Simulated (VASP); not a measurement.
## BaH2: single point with PBEsol

BaH2:

```
Ba H
1.0
    -2.26037    3.91508   -6.13498
     4.52074    0.00000   -6.13498
    -2.26037   -3.91508   -6.13498
Ba H
6 12
Direct
  0.40892 0.73946 0.10795
  0.10906 0.42982 0.71309
  0.75811 0.09587 0.41751
  0.90427 0.59626 0.24405
  0.57445 0.22151 0.92436
  0.24571 0.91633 0.59399
  0.75567 0.38665 0.06212
  0.45563 0.07525 0.78192
  0.04933 0.75458 0.33746
  0.56831 0.92718 0.25388
  0.21239 0.62253 0.92678
  0.95418 0.30466 0.60257
  0.43406 0.54773 0.51048
  0.20287 0.15925 0.08495
  0.86212 0.84197 0.80785
  0.57385 0.69800 0.71725
  0.35014 0.31967 0.28571
  0.01023 0.96507 0.00076
```

This cell differs from its parent crystal: dynamics (nvt nose hoover) at 1200 K, volume x 1.04, from the last frame before.

* Program: VASP 6.6.1
* Task: single point
* Functional: PBEsol
* Potentials or basis: VASP PAW PBE potentials, release 64 (Ba_sv, H)
* Cutoff: 520 eV
* k mesh: 2 × 2 × 2, shifted
* Occupations: fermi-dirac, width 0.1034 eV
* Spin: no spin polarisation
* Dipole correction: no
* Further INCAR settings: LREAL = Auto; ALGO = Normal; EDIFF = 1e-06; NBANDS = 51

| Quantity | Value |
| --- | --- |
| Pressure | -1.4 GPa |
| Largest force | 1.258 eV/Å |
| Band gap on the k mesh | 1.50 eV |

Forces in eV/Å, atoms in the order of the input:
```
Ba   0.396  0.766  0.731
Ba  -0.357 -0.933 -0.104
Ba  -0.178  0.158  0.887
Ba   0.148  0.336  0.129
Ba   0.656  0.115 -1.068
Ba   0.034 -0.132 -0.473
H    0.173 -0.060 -0.357
H    0.427  0.222  0.386
H   -0.295 -0.623 -0.508
H   -0.366 -0.002  0.053
H   -0.507  0.253  0.201
H   -0.020 -0.107  0.878
H   -0.154  0.432 -0.055
H   -0.070 -0.565 -0.277
H    0.066  0.108  0.138
H    0.035  0.319 -0.114
H   -0.124 -0.244 -0.400
H    0.137 -0.042 -0.048
```

Stress tensor (GPa, compression positive):
```
-2.21  0.19  0.02
 0.19 -2.25 -0.50
 0.02 -0.50  0.18
```

Levels at points of the mesh, in eV from the valence-band top:
```tsv
k point	band 33	band 34	band 35	band 36	band 37	band 38	band 39	band 40
(0.25, 0.25, 0.25)	-1.49	-1.32	-0.66	0.00	1.50	1.69	2.35	2.47
```

It took 4.1 min on 1 thread of Intel Xeon 8259CL, on a shared host, peak memory 0.48 GiB.

Caveat: the atoms stand as in a frame of molecular dynamics; the PAW data sets were made with another functional, which shifts forces and pressure a little; spin-orbit coupling is left out, which moves the levels of the heavy elements; a shifted mesh leaves out Γ, where band edges can lie. A k mesh can miss the band edges.
